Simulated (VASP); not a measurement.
Write the native input for VASP 6.6.1 that does the following.

| Quantity | Value |
| --- | --- |
| Task | single point |
| Functional | PBE |
| Potentials or basis | VASP PAW PBE potentials, release 64 (Ba_sv, Ti_sv, O) |
| Cutoff | 520 eV |
| k mesh | 6 × 6 × 6 |
| Occupations | gaussian, width 0.05 eV |
| Spin | no spin polarisation |
| Hubbard terms | Ti d U = 4.0 eV |
| Dipole correction | no |
| Further INCAR settings | ALGO = Normal; EDIFF = 1e-07; NBANDS = 28 |

The structure of BaTiO3 lies in POSCAR:

```
BaTiO3
1.0
    4.0082194746      0.0000000000      0.0000000000
    0.0000000000      2.8732814721      2.8859183788
    0.0000000000     -2.8732814721      2.8859183788
Ba Ti O
1 1 3
Direct
    0.0000000000      0.0080771845      0.0080771845
    0.5000000000      0.5197092871      0.5197092871
   -0.0198940279      0.4927441850      0.4927441850
    0.5000000000      0.4938075372      0.9829991522
    0.5000000000      0.9829991522      0.4938075372
```

This cell differs from its parent crystal: atom 3 (O) moved +0.080 Å towards its neighbour atom 2 (Ti) at 2.011 Å.

These files were run (other wordings do the same):

INCAR

```
ALGO = Normal ; EDIFF = 1E-7
ENCUT = 520 ; GGA = PE
ISIF = 2 ; ISMEAR = 0
LASPH = True ; LCHARG = False
LDAU = True ; LDAUJ = 0 0 0
LDAUL = -1 2 -1 ; LDAUPRINT = 1
LDAUTYPE = 2 ; LDAUU = 0 4 0
LMAXMIX = 4 ; LREAL = False
LWAVE = False ; NBANDS = 28
NELM = 150 ; PREC = Accurate
SIGMA = 0.05
```

KPOINTS

```
k-points
0
Gamma
  6 6 6
```

Potentials or basis: VASP PAW PBE potentials, release 64 (Ba_sv, Ti_sv, O).

Run with:

```bash
$ cat potpaw_PBE.64/Ba_sv/POTCAR potpaw_PBE.64/Ti_sv/POTCAR potpaw_PBE.64/O/POTCAR > POTCAR
$ mpirun -np 1 vasp_std > vasp.out
```

Results of the run:

```yaml
Pressure: 4.0 GPa
Largest_force: 0.802 eV/Å
Band_gap_on_the_k_mesh: 2.55 eV (least direct gap 2.99 eV)
```

Caveat: the cell differs from its parent crystal (atom 3 (O) moved +0.080 Å towards its neighbour atom 2 (Ti) at 2.011 Å); the cell stands under pressure; spin-orbit coupling is left out, which moves the levels of the heavy elements.

Wall time 67 s on 1 thread of Intel(R) Xeon(R) 6975P-C (Granite Rapids), on a shared host, peak memory 0.26 GiB.
